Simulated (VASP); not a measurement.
SnSe, 4 atoms in the cell. The cell holds a slab with vacuum, 4 atoms: a = 4.127 Å, b = 4.127 Å, c = 11.309 Å, α = 90.00°, β = 90.00°, γ = 90.00°.  This cell differs from its parent crystal: strain -0.015 along x and y, +0.030 along z.

```yaml
Program: VASP 6.6.1
Task: single point
Functional: LDA
Potentials_or_basis: VASP PAW LDA potentials, release 64 (Sn_d, Se)
Cutoff: 520 eV
k_mesh: 6 × 6 × 4
Occupations: gaussian, width 0.05 eV
Spin: no spin polarisation
Dipole_correction: no
Further_INCAR_settings: ALGO = Normal; EDIFF = 1e-06; NBANDS = 28
```

Potentials or basis: VASP PAW LDA potentials, release 64 (Sn_d, Se).

Run with:

```bash
$ cat potpaw_LDA.64/Sn_d/POTCAR potpaw_LDA.64/Se/POTCAR > POTCAR
$ mpirun -np 1 vasp_std > vasp.out
```

Hardware: 1 thread of Intel(R) Xeon(R) 6975P-C (Granite Rapids), on a shared host.

Question: Estimate the wall time of this run.

Answer: Run time: 57 s on 1 thread of Intel(R) Xeon(R) 6975P-C (Granite Rapids), on a shared host, peak memory 0.32 GiB. Counts: scf iterations 17, k points 30.
